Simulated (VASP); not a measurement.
ZnSe, 2 atoms in the cell. Symmetry: F-43m, No. 216, cubic system. The conventional cell has a = 5.665 Å, b = 5.665 Å, c = 5.665 Å, α = 90.00°, β = 90.00°, γ = 90.00°. Within 3.2 Å of Zn (site symmetry -43m) lie 4 Se at 2.45 Å. Se (site symmetry -43m) has 4 Zn at 2.45 Å within 3.2 Å. 

- Program: VASP 6.6.1
- Task: G0W0 quasiparticle levels
- Functional: PBEsol
- Potentials or basis: VASP PAW PBE potentials, release 64 (Zn_GW, Se_GW)
- Cutoff: 500 eV
- k mesh: 4 × 4 × 4
- Occupations: gaussian, width 0.01 eV
- Spin: no spin polarisation
- Dipole correction: no
- GW scheme: G0W0
- GW iterations: 1
- Cutoff of the response function: 60
- Frequency points: 48
- Empty bands: 119
- Further INCAR settings: ALGO = EVGW0; EDIFF = 1e-08; NBANDS = 128

Potentials or basis: VASP PAW PBE potentials, release 64 (Zn_GW, Se_GW).

Run with:

```bash
$ cat potpaw_PBE.64/Zn_GW/POTCAR potpaw_PBE.64/Se_GW/POTCAR > POTCAR
$ cp INCAR.step1 INCAR
$ mpirun -np 1 vasp_std > vasp.out
$ cp INCAR.step2 INCAR
$ mpirun -np 1 vasp_std > vasp.out
$ cp INCAR.step3 INCAR
$ mpirun -np 1 vasp_std > vasp.out
```

Hardware: 1 thread of AMD EPYC 7R13, with other jobs on the host.

Question: How long does it take, and how much memory?

Answer: It took 6.3 min on 1 thread of AMD EPYC 7R13, on a shared host, peak memory 0.41 GiB. Counts: k points 8.
